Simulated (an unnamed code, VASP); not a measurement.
# CdTe: VASP beside the unnamed code

```
Cd Te
1.0
     0.00000    3.24467    3.24467
     3.24467    0.00000    3.24467
     3.24467    3.24467    0.00000
Cd Te
1 1
Direct
  0.00000 0.00000 0.00000
  0.75000 0.75000 0.76634
```

Alike in both runs: task single point; functional PBEsol; k mesh 8 × 8 × 8; collinear spin.

|  | VASP | unnamed code |
| --- | --- | --- |
| version | VASP 6.6.1 | unnamed code |
| potentials or method | VASP PAW PBE potentials, release 64 (Cd, Te), cutoff 500 eV | scalar-relativistic, plane waves, PAW |
| occupations | tetrahedron | tetrahedron-uncorrected |
| valence electrons in the cell | 18 | 36 |

VASP gave:

| Quantity | Value |
| --- | --- |
| gap on the k mesh at the Fermi level (eV) | 0.60 |
| pressure (GPa) | 0.2 |
| traceless stress, the component that is largest in VASP (GPa) | 0.74 |
| rms of the force components (eV/Å) | 0.196 |
| net moment per atom (μB) | 0.00 |

Problem. Which values does the unnamed code return?

Solution. gap on the k mesh at the Fermi level (eV): 0.60; pressure (GPa): 0.1; traceless stress, the component that is largest in VASP (GPa): 0.72; rms of the force components (eV/Å): 0.192; net moment per atom (μB): 0.00.

VASP's potentials were made for PBE, not for PBEsol. Atom by atom the forces differ by 0.004 eV/Å (rms over components). VASP's potentials hold 18 valence electrons a cell and the unnamed code's 36, so a difference there can come from the potentials and not from the codes. The unnamed code's warnings: band table not solved further, seeded moment not kept.

Spin-orbit coupling is off throughout.

How long it took:

|  | VASP | unnamed code |
| --- | --- | --- |
| wall time | not given | 18 s |
| run on | 1 core | 1 thread |
| processor | AMD EPYC 7R43 (Zen 3) | AMD EPYC 9R45 (Zen 5) |
| launch command | `mpirun -np 1 vasp_std > vasp.out` | `dft run input.yaml --threads 1 --pin off --max-ram 2560MiB --backend cpu --events-out ev --progress --plain --runs-dir out` |

Each time is that of a single run on a shared host, so it is rough. A time includes anything else that the run computed. The unnamed code was a development build.
